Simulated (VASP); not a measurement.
# FeSi (P2_13) in VASP: notebook, part 2 of 3

VASP 6.6.1. Earlier steps stand in the parts before.

### Step 4. Relaxation of cell and atoms, PBEsol

File INCAR:

```
ALGO = Normal
EDIFF = 1E-6
EDIFFG = -0.01
ENCUT = 600
GGA = PS
IBRION = 2
ISIF = 3
ISMEAR = 0
LASPH = True
LCHARG = False
LREAL = False
LWAVE = False
NELM = 100
NSW = 50
PREC = Accurate
SIGMA = 0.05
```

File KPOINTS:

```
k-points
0
Gamma
  8 8 8
```

File POSCAR:

```
FeSi
1.0
    4.4035373333      0.0000000000      0.0000000000
    0.0000000000      4.4035373333      0.0000000000
    0.0000000000      0.0000000000      4.4035373333
Fe Si
4 4
Direct
    0.1368615787      0.1368615787      0.1368615787
    0.3631384213      0.8631384213      0.6368615787
    0.6368615787      0.3631384213      0.8631384213
    0.8631384213      0.6368615787      0.3631384213
    0.8409949847      0.8409949847      0.8409949847
    0.6590050153      0.1590050153      0.3409949847
    0.3409949847      0.6590050153      0.1590050153
    0.1590050153      0.3409949847      0.6590050153
```

Potentials or basis: VASP PAW PBE potentials, release 64 (Fe, Si).

Run with:

```sh
> cat potpaw_PBE.64/Fe/POTCAR potpaw_PBE.64/Si/POTCAR > POTCAR
> mpirun -np 1 vasp_std > vasp.out
```

OUTCAR:

```text
EDIFF = 1E-6
   EDIFFG = -0.01
   ENCUT = 600
   GGA = PS
   IBRION = 2
   ISIF = 3
   ISMEAR = 0
   LASPH = True
   LREAL = False
   NELM = 100
   NSW = 50
   PREC = Accurate

 ion  position               nearest neighbor table
   1  0.137  0.137  0.137-   5 2.26   6 2.29   7 2.29   8 2.29   7 2.47   8 2.47   6 2.47   3 2.70
                             4 2.70   2 2.70   2 2.70   4 2.70   3 2.70
   2  0.363  0.863  0.637-   6 2.26   5 2.29   7 2.29   8 2.29   7 2.47   8 2.47   5 2.47   1 2.70
                             1 2.70   3 2.70   3 2.70   4 2.70   4 2.70
   3  0.637  0.363  0.863-   7 2.26   6 2.29   5 2.29   8 2.29   8 2.47   6 2.47   5 2.47   1 2.70
                             4 2.70   2 2.70   2 2.70   4 2.70   1 2.70
   4  0.863  0.637  0.363-   8 2.26   6 2.29   7 2.29   5 2.29   6 2.47   5 2.47   7 2.47   1 2.70
                             3 2.70   2 2.70   1 2.70   2 2.70   3 2.70
   5  0.841  0.841  0.841-   1 2.26   2 2.29   3 2.29   4 2.29   3 2.47   4 2.47   2 2.47   6 2.73
                             7 2.73   8 2.73   6 2.73   8 2.73   7 2.73
[... 345 lines left out ...]
 fundamental gap:      0.1402105986
 Fermi energy:        10.0596451924

 k-point     1 :       0.0000    0.0000    0.0000
  band No.  band energies     occupation
      1      -3.4793      2.00000
      2       1.9802      2.00000
      3       1.9802      2.00000
      4       1.9802      2.00000
      5       4.8028      2.00000
      6       4.8028      2.00000
[... 757 lines left out ...]
     28      12.2348      0.00000
     29      12.5419      0.00000

 [... further k-points ...]

------------------------ aborting loop because EDIFF is reached ----------------------------------------

  FORCE on cell =-STRESS in cart. coord.  units (eV):
  Direction    XX          YY          ZZ          XY          YZ          ZX
  --------------------------------------------------------------------------------------
  -------------------------------------------------------------------------------------
  Total        0.0036562      0.0036562      0.0036562     -0.0000000      0.0000000      0.0000000
  in kB        0.0684611      0.0684611      0.0684611     -0.0000000      0.0000000      0.0000000
  external PRESSURE =       0.0684611 kB  Pullay stress =       0.0000000 kB
[... 23 lines left out ...]
  FREE ENERGIE OF THE ION-ELECTRON SYSTEM (eV)
  ---------------------------------------------------
  free  energy   TOTEN  =       -63.8217830530 eV

  energy  without entropy=      -63.8207460622  energy(sigma->0) =      -63.82126456

 reached required accuracy - stopping structural energy minimisation
```

OSZICAR:

```text
N       E                     dE             d eps       ncg     rms          rms(c)
DAV:   1     0.374111431694E+03    0.37411E+03   -0.22120E+04  2610   0.208E+03
DAV:   2    -0.297227136691E+02   -0.40383E+03   -0.39255E+03  2610   0.442E+02
DAV:   3    -0.703016188713E+02   -0.40579E+02   -0.37304E+02  3608   0.153E+02
[... 31 lines left out ...]
DAV:   1    -0.638217814166E+02   -0.90080E-04   -0.22736E-02  2620   0.931E-01    0.582E-02
DAV:   2    -0.638218147707E+02   -0.33354E-04   -0.95112E-04  3970   0.300E-01    0.436E-02
DAV:   3    -0.638217880973E+02    0.26673E-04   -0.24377E-04  4020   0.189E-01    0.219E-02
DAV:   4    -0.638217838606E+02    0.42367E-05   -0.33195E-05  3976   0.694E-02    0.854E-03
DAV:   5    -0.638217830530E+02    0.80756E-06   -0.30508E-06  1947   0.246E-02
   4 F= -.63821783E+02 E0= -.63821265E+02  d E =-.920091E-04
```

CONTCAR:

```text
FeSi
   1.00000000000000
     4.4065430587528667    0.0000000000000000   -0.0000000000000000
    -0.0000000000000000    4.4065430587528667   -0.0000000000000000
    -0.0000000000000000   -0.0000000000000000    4.4065430587528667
  Fe              Si
     4     4
Direct
     0.1371500836588572    0.1371500836588572    0.1371500836588572
     0.3628499163411428    0.8628499163411427    0.6371500836588573
     0.6371500836588573    0.3628499163411428    0.8628499163411427
     0.8628499163411427    0.6371500836588573    0.3628499163411428
     0.8410273229563260    0.8410273229563260    0.8410273229563260
     0.6589726770436740    0.1589726770436740    0.3410273229563259
     0.3410273229563259    0.6589726770436740    0.1589726770436740
     0.1589726770436740    0.3410273229563259    0.6589726770436740

  0.00000000E+00  0.00000000E+00  0.00000000E+00
  0.00000000E+00  0.00000000E+00  0.00000000E+00
  0.00000000E+00  0.00000000E+00  0.00000000E+00
  0.00000000E+00  0.00000000E+00  0.00000000E+00
  0.00000000E+00  0.00000000E+00  0.00000000E+00
  0.00000000E+00  0.00000000E+00  0.00000000E+00
  0.00000000E+00  0.00000000E+00  0.00000000E+00
  0.00000000E+00  0.00000000E+00  0.00000000E+00
```

Run time: 4.5 min. Hardware: 1 thread of Intel Xeon 6975P-C (Granite Rapids), shared host; peak memory 0.27 GiB.

Results:

```yaml
Free_energy: -63.8218 eV
Relaxed_volume: 10.70 Å³/atom
Relaxed_cell: a = 4.407 Å, b = 4.407 Å, c = 4.407 Å, α = 90.00°, β = 90.00°, γ = 90.00°
Space_group_after_relaxing_to_0.1_Å: P2_13 (No. 198)
Energy_gained_by_relaxing: 0.1 meV/atom
Ionic_steps: 4
Pressure_after_relaxing: 0.0 GPa
Largest_force_after_relaxing: 0.010 eV/Å
Band_gap_on_the_k_mesh: 0.14 eV (least direct gap 0.16 eV)
```

Forces on the atoms (eV/Å):
```
Fe   0.006  0.006  0.006
Fe  -0.006 -0.006  0.006
Fe   0.006 -0.006 -0.006
Fe  -0.006  0.006 -0.006
Si   0.002  0.002  0.002
Si  -0.002 -0.002  0.002
Si   0.002 -0.002 -0.002
Si  -0.002  0.002 -0.002
```

Step by step:
```tsv
step	energy change (eV)	largest force (eV/Å)	pressure (GPa)	volume (Å³)
1	0.0000	0.0469	0.56	85.39
2	0.0003	0.0048	-0.87	85.85
3	-0.0004	0.0241	-0.08	85.59
4	-0.0005	0.0100	0.01	85.56
```

Final structure:
```yaml
crystal:
  lattice:
    - [4.40654, 0.00000, 0.00000]
    - [0.00000, 4.40654, 0.00000]
    - [0.00000, 0.00000, 4.40654]
  atoms:
    - { symbol: Fe, position: [0.13715, 0.13715, 0.13715] }
    - { symbol: Fe, position: [0.36285, 0.86285, 0.63715] }
    - { symbol: Fe, position: [0.63715, 0.36285, 0.86285] }
    - { symbol: Fe, position: [0.86285, 0.63715, 0.36285] }
    - { symbol: Si, position: [0.84103, 0.84103, 0.84103] }
    - { symbol: Si, position: [0.65897, 0.15897, 0.34103] }
    - { symbol: Si, position: [0.34103, 0.65897, 0.15897] }
    - { symbol: Si, position: [0.15897, 0.34103, 0.65897] }
```

Caveat: the PAW data sets were made with another functional, which shifts forces and pressure a little. A k mesh can miss the band edges.

### Step 5. Relaxation of cell and atoms, PBEsol

This run uses another cell than the first one, of 11.78 Å³/atom.

File INCAR:

```
SYSTEM = FeSi
PREC = Accurate ; ENCUT = 600
EDIFF = 1E-6 ; ISMEAR = 0
SIGMA = 0.05 ; LREAL = .FALSE.
LASPH = .TRUE. ; NELM = 80
ALGO = Normal ; ISIF = 3
LWAVE = .FALSE. ; LCHARG = .FALSE.
GGA = PS ; IBRION = 2
NSW = 80 ; EDIFFG = -0.01
```

File KPOINTS:

```
regular mesh
0
G
  8 8 8
  0 0 0
```

File POSCAR:

```
FeSi
1.0
    4.5507000000      0.0000000000      0.0000000000
    0.0000000000      4.5507000000      0.0000000000
    0.0000000000      0.0000000000      4.5507000000
Fe Si
4 4
Direct
    0.1365200000      0.1365200000      0.1365200000
    0.3634800000      0.8634800000      0.6365200000
    0.6365200000      0.3634800000      0.8634800000
    0.8634800000      0.6365200000      0.3634800000
    0.8424000000      0.8424000000      0.8424000000
    0.6576000000      0.1576000000      0.3424000000
    0.3424000000      0.6576000000      0.1576000000
    0.1576000000      0.3424000000      0.6576000000
```

Potentials or basis: VASP PAW PBE potentials, release 64 (Fe, Si).

Run with:

```sh
> cat potpaw_PBE.64/Fe/POTCAR potpaw_PBE.64/Si/POTCAR > POTCAR
> mpirun -np 1 vasp_std > vasp.out
```

OUTCAR:

```text
SYSTEM = FeSi
   PREC = Accurate
   ENCUT = 600
   EDIFF = 1E-6
   ISMEAR = 0
   LREAL = .FALSE.
   LASPH = .TRUE.
   NELM = 80
   ISIF = 3
   GGA = PS
   IBRION = 2
   NSW = 80
   EDIFFG = -0.01

 ion  position               nearest neighbor table
   1  0.137  0.137  0.137-   5 2.32   6 2.37   7 2.37   8 2.37   7 2.55   8 2.55   6 2.55   3 2.79
                             4 2.79   2 2.79   2 2.79   4 2.79   3 2.79
   2  0.363  0.863  0.637-   6 2.32   5 2.37   7 2.37   8 2.37   7 2.55   8 2.55   5 2.55   1 2.79
                             1 2.79   3 2.79   3 2.79   4 2.79   4 2.79
   3  0.637  0.363  0.863-   7 2.32   6 2.37   5 2.37   8 2.37   8 2.55   6 2.55   5 2.55   1 2.79
                             4 2.79   2 2.79   2 2.79   4 2.79   1 2.79
   4  0.863  0.637  0.363-   8 2.32   6 2.37   7 2.37   5 2.37   6 2.55   5 2.55   7 2.55   1 2.79
                             3 2.79   2 2.79   1 2.79   2 2.79   3 2.79
   5  0.842  0.842  0.842-   1 2.32   2 2.37   3 2.37   4 2.37   3 2.55   4 2.55   2 2.55   6 2.82
                             7 2.82   8 2.82   6 2.82   8 2.82   7 2.82
   6  0.658  0.158  0.342-   2 2.32   1 2.37   3 2.37   4 2.37   3 2.55   4 2.55   1 2.55   8 2.82
                             5 2.82   5 2.82   7 2.82   7 2.82   8 2.82
   7  0.342  0.658  0.158-   3 2.32   2 2.37   1 2.37   4 2.37   4 2.55   2 2.55   1 2.55   8 2.82
                             5 2.82   8 2.82   6 2.82   6 2.82   5 2.82
   8  0.158  0.342  0.658-   4 2.32   2 2.37   3 2.37   1 2.37   2 2.55   1 2.55   3 2.55   7 2.82
                             5 2.82   7 2.82   5 2.82   6 2.82   6 2.82

  LATTYP: Found a simple cubic cell.
 ALAT       =     4.5507000000

  Lattice vectors:

 A1 = (   4.5507000000,   0.0000000000,   0.0000000000)
 A2 = (   0.0000000000,   4.5507000000,   0.0000000000)
 A3 = (   0.0000000000,   0.0000000000,   4.5507000000)

Analysis of symmetry for initial positions (statically):
=====================================================================
 Subroutine PRICEL returns:
 Original cell was already a primitive cell.

 Routine SETGRP: Setting up the symmetry group for a
 simple cubic supercell.

 Subroutine GETGRP returns: Found 12 space group operations
 (whereof  3 operations were pure point group operations)
 out of a pool of 48 trial point group operations.

The static configuration has the point symmetry C_3 .
 The point group associated with its full space group is T   .

Analysis of symmetry for dynamics (positions and initial velocities):
[... 148 lines left out ...]
   LORBIT       =      0    0 simple, 1 ext, 2 COOP (PROOUT), +10 PAW based schemes
   GGA     = PS    functional components
   LHFCALC =     F    Hartree Fock is set to
   AEXX    =    0.0000 exact exchange contribution
   IVDW    =     0    specifies the selected vdW correction
   LEPSILON=     F    determine dielectric tensor
   LRPA    =     F    only Hartree local field effects (RPA)
 conjugate gradient relaxation of ions
 non-spin polarized calculation
 Gauss-broadening in eV      SIGMA  =   0.05
  energy-cutoff  :      600.00
  volume of cell :       94.24
 maximum number of plane-waves:      3178
   NGX = 19   NGY = 19   NGZ = 19

--------------------------------------- Ionic step        1  -------------------------------------------

 number of electron      47.9999995 magnetization

 Free energy of the ion-electron system (eV)
  ---------------------------------------------------
  ext. energy  EPLUGINS =         0.00000000
  ---------------------------------------------------
  free energy    TOTEN  =       -63.23980779 eV

  energy without entropy =      -63.23721125  energy(sigma->0) =      -63.23850952

 E-fermi :   8.8385     XC(G=0): -12.5637

 val. band max:        8.7841284059   @ k =   0.2500   0.1250   0.1250
 cond. band min:       8.8925010441   @ k =   0.2500   0.2500   0.0000
 fundamental gap:      0.1083726382
 Fermi energy:         8.8384613810

 k-point     1 :       0.0000    0.0000    0.0000
  band No.  band energies     occupation
      1      -3.9579      2.00000
      2       1.1708      2.00000
      3       1.1708      2.00000
      4       1.1708      2.00000
      5       3.9771      2.00000
      6       3.9771      2.00000
[... 878 lines left out ...]
  FREE ENERGIE OF THE ION-ELECTRON SYSTEM (eV)
  ---------------------------------------------------
  free  energy   TOTEN  =       -63.8196057978 eV

  energy  without entropy=      -63.8185889904  energy(sigma->0) =      -63.81909739

[... ionic steps 4 to 8 ...]

--------------------------------------- Ionic step        9  -------------------------------------------

 number of electron      48.0000007 magnetization

------------------------ aborting loop because EDIFF is reached ----------------------------------------
[... 79 lines left out ...]
--------------------------------------- Ionic step       11  -------------------------------------------

 number of electron      48.0000007 magnetization

 Free energy of the ion-electron system (eV)
  ---------------------------------------------------
  ext. energy  EPLUGINS =         0.00000000
  ---------------------------------------------------
  free energy    TOTEN  =       -63.82424636 eV

  energy without entropy =      -63.82320896  energy(sigma->0) =      -63.82372766

 E-fermi :  10.0584     XC(G=0): -13.0393

 val. band max:        9.9878185762   @ k =   0.2500   0.1250   0.1250
 cond. band min:      10.1280017313   @ k =   0.3750   0.1250   0.1250
 fundamental gap:      0.1401831551
 Fermi energy:        10.0584460622

 k-point     1 :       0.0000    0.0000    0.0000
  band No.  band energies     occupation
      1      -3.4797      2.00000
      2       1.9795      2.00000
      3       1.9795      2.00000
      4       1.9795      2.00000
      5       4.8019      2.00000
      6       4.8019      2.00000
[... 794 lines left out ...]
  FREE ENERGIE OF THE ION-ELECTRON SYSTEM (eV)
  ---------------------------------------------------
  free  energy   TOTEN  =       -63.8242463559 eV

  energy  without entropy=      -63.8232089639  energy(sigma->0) =      -63.82372766

 reached required accuracy - stopping structural energy minimisation
```

CONTCAR:

```text
FeSi
   1.00000000000000
     4.4066584129749371    0.0000000000000000   -0.0000000000000000
    -0.0000000000000000    4.4066584129749371   -0.0000000000000000
     0.0000000000000000   -0.0000000000000000    4.4066584129749371
  Fe              Si
     4     4
Direct
     0.1371685888302522    0.1371685888302522    0.1371685888302522
     0.3628314111697478    0.8628314111697478    0.6371685888302522
     0.6371685888302522    0.3628314111697478    0.8628314111697478
     0.8628314111697478    0.6371685888302522    0.3628314111697478
     0.8410140523534438    0.8410140523534438    0.8410140523534438
     0.6589859476465562    0.1589859476465562    0.3410140523534438
     0.3410140523534438    0.6589859476465562    0.1589859476465562
     0.1589859476465562    0.3410140523534438    0.6589859476465562

  0.00000000E+00  0.00000000E+00  0.00000000E+00
  0.00000000E+00  0.00000000E+00  0.00000000E+00
  0.00000000E+00  0.00000000E+00  0.00000000E+00
  0.00000000E+00  0.00000000E+00  0.00000000E+00
  0.00000000E+00  0.00000000E+00  0.00000000E+00
  0.00000000E+00  0.00000000E+00  0.00000000E+00
  0.00000000E+00  0.00000000E+00  0.00000000E+00
  0.00000000E+00  0.00000000E+00  0.00000000E+00
```

Run time: 10 min. Hardware: 1 thread of Intel Xeon 6975P-C (Granite Rapids), shared host; peak memory 0.27 GiB.

Results:

* Free energy: -63.8242 eV
* Relaxed volume: 10.70 Å³/atom
* Relaxed cell: a = 4.407 Å, b = 4.407 Å, c = 4.407 Å, α = 90.00°, β = 90.00°, γ = 90.00°
* Space group after relaxing (to 0.1 Å): P2_13 (No. 198)
* Energy gained by relaxing: 73.1 meV/atom
* Ionic steps: 11
* Pressure after relaxing: 0.0 GPa
* Largest force after relaxing: 0.008 eV/Å
* Band gap on the k mesh: 0.14 eV (least direct gap 0.16 eV)

Forces on the atoms (eV/Å):
```
Fe   0.004  0.004  0.004
Fe  -0.004 -0.004  0.004
Fe   0.004 -0.004 -0.004
Fe  -0.004  0.004 -0.004
Si   0.003  0.003  0.003
Si  -0.003 -0.003  0.003
Si   0.003 -0.003 -0.003
Si  -0.003  0.003 -0.003
```

The path:
| step | energy change (eV) | largest force (eV/Å) | pressure (GPa) | volume (Å³) |
| --- | --- | --- | --- | --- |
| 1 | 0.0000 | 0.3025 | -19.64 | 94.24 |
| 2 | 0.5369 | 0.9121 | 40.30 | 75.89 |
| 3 | -0.5798 | 0.1338 | -0.71 | 85.89 |
| 4 | -0.5804 | 0.1454 | -0.21 | 85.69 |
| 5 | -0.5802 | 0.1554 | 0.33 | 85.53 |
| 6 | -0.5838 | 0.0607 | 0.46 | 85.47 |
| 7 | -0.5841 | 0.0297 | 0.40 | 85.45 |
| 8 | -0.5840 | 0.0032 | -0.64 | 85.77 |
| 9 | -0.5844 | 0.0176 | -0.07 | 85.59 |
| 10 | -0.5844 | 0.0170 | -0.08 | 85.60 |
| 11 | -0.5844 | 0.0077 | -0.02 | 85.57 |

Final structure:
```xyz
8
Lattice="4.4067 0.0000 0.0000 0.0000 4.4067 0.0000 0.0000 0.0000 4.4067" Properties=species:S:1:pos:R:3 pbc="T T T"
Fe    0.6045    0.6045    0.6045
Fe    1.5989    3.8022    2.8078
Fe    2.8078    1.5989    3.8022
Fe    3.8022    2.8078    1.5989
Si    3.7061    3.7061    3.7061
Si    2.9039    0.7006    1.5027
Si    1.5027    2.9039    0.7006
Si    0.7006    1.5027    2.9039
```

Levels at points of the mesh, in eV from the valence-band top:
| k point | band 21 | band 22 | band 23 | band 24 | band 25 | band 26 | band 27 | band 28 |
| --- | --- | --- | --- | --- | --- | --- | --- | --- |
| (0.00, 0.00, 0.00) | -0.29 | -0.29 | -0.04 | -0.04 | 0.67 | 0.67 | 0.67 | 3.19 |
| (0.50, 0.00, 0.00) | -0.39 | -0.39 | -0.01 | -0.01 | 0.18 | 0.18 | 1.77 | 1.77 |
| (0.50, 0.50, 0.00) | -1.05 | -1.05 | -0.37 | -0.37 | 0.64 | 0.64 | 1.34 | 1.34 |
| (0.50, 0.50, 0.50) | -0.69 | -0.69 | -0.69 | -0.69 | 0.49 | 0.49 | 0.49 | 0.49 |

Caveat: the PAW data sets were made with another functional, which shifts forces and pressure a little.

[end of part 2 of 3]
